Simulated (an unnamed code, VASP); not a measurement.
**Two plane-wave programs on WS2**

```xyz
9
Lattice="3.0988 0.0000 0.0000 -1.5494 2.6836 0.0000 0.0000 0.0000 28.5737" Properties=species:S:1:pos:R:3 pbc="T T T"
W     1.5494    0.8945   18.8508
W     0.0000    1.7891   25.2362
W     0.0000    1.7891   12.4654
S     1.5494    0.8945   26.8204
S     1.5494    0.8945   14.0508
S     0.0000    1.7891   20.4361
S     1.5494    0.8945   23.6508
S     1.5494    0.8945   10.8812
S     0.0000    1.7891   17.2655
```

Alike in both runs: task single point; functional PBEsol; k mesh 12 × 12 × 1; occupations gaussian, width 0.02 eV; no spin polarisation.

```csv
,VASP,unnamed code
version,VASP 6.6.1,unnamed code
potentials or method,"VASP PAW PBE potentials, release 64 (W_sv, S)","scalar-relativistic, plane waves, PAW"
plane-wave cutoff (eV),520,420
valence electrons in the cell,78,78
```

```tsv
	VASP	unnamed code	unnamed code less VASP
gap on the k mesh at the Fermi level (eV)	1.42	1.41	-0.014
least direct gap on the mesh (eV)	2.12	2.12	-0.002
rms of the force components (eV/Å)	0.010	0.000	-0.0102
```

VASP's potentials were made for PBE, not for PBEsol. Atom by atom the forces differ by 0.011 eV/Å (rms over components). The functional is the same, so the differences come from potentials, cutoffs and numerics. The unnamed code's warnings: structure snapped to symmetry.

Neither program's run includes spin-orbit coupling.

Time and hardware:

|  | VASP | unnamed code |
| --- | --- | --- |
| wall time | not given | 20 s |
| run on | 1 core | 2 threads |
| processor | Intel Xeon Platinum 8488C (Sapphire Rapids) | Arm Neoverse V2 |
| launch command | `mpirun -np 1 vasp_std > vasp.out` | `dft run input.yaml --threads 2 --pin off --max-ram 5120MiB --backend cpu --events-out ev --progress --plain --runs-dir out` |

Each time is that of a single run on a shared host, so it is rough. A time includes anything else that the run computed. The unnamed code was a development build. These times show the scale of the cost.
